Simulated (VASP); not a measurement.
Wanted: the native input for a VASP 6.6.1 run.

* Task: single point
* Functional: PBE
* Potentials or basis: VASP PAW PBE potentials, release 64 (Nb_sv)
* Cutoff: 520 eV
* k mesh: 9 × 9 × 1
* Occupations: fermi-dirac, width 0.08 eV
* Spin: no spin polarisation
* Dipole correction: yes
* Further INCAR settings: ALGO = Normal; EDIFF = 1e-07; NBANDS = 26

The structure of Nb lies in POSCAR:

```
Nb
1.0
    4.6833292383      0.0000000000      0.0000000000
   -2.3416646191      4.0558820946      0.0000000000
    0.0000000000      0.0000000000     12.0092000000
Nb
3
Direct
    0.1666666667      0.3333333333      0.4579823208
    0.5000000000      1.0000000000      0.4999999971
    0.8333333333      0.6666666667      0.5420176792
```

One way to write it, as run:

INCAR

```
PREC     = Accurate       # precision mode
ENCUT    = 520            # plane-wave cutoff, eV
EDIFF    = 1E-7           # SCF threshold, eV
ISMEAR   = -1             # smearing method
SIGMA    = 0.08           # smearing width, eV
LREAL    = False          # projectors in reciprocal space
LASPH    = True           # aspherical terms in the spheres
NELM     = 80             # most SCF steps
ALGO     = Normal         # electronic algorithm
ISIF     = 2              # what is computed and relaxed
LWAVE    = False          # write WAVECAR
LCHARG   = True           # write CHGCAR
LDIPOL   = True         
IDIPOL   = 3            
DIPOL    = 0.5 0.5 0.500
GGA      = PE             # functional
LELF     = True           # ELF
LVHAR    = True         
LVACPOTAV= True         
NBANDS   = 26             # bands
```

KPOINTS

```
regular mesh
0
Gamma
  9 9 1
```

Potentials or basis: VASP PAW PBE potentials, release 64 (Nb_sv).

Command:

```sh
$ cat potpaw_PBE.64/Nb_sv/POTCAR > POTCAR
$ mpirun -np 1 vasp_std > vasp.out
```

It gave:

| Item | Value |
| --- | --- |
| Largest force | 0.010 eV/Å |

It took 48 s on 1 thread of Intel(R) Xeon(R) 6975P-C (Granite Rapids) (shared host), peak memory 0.33 GiB.
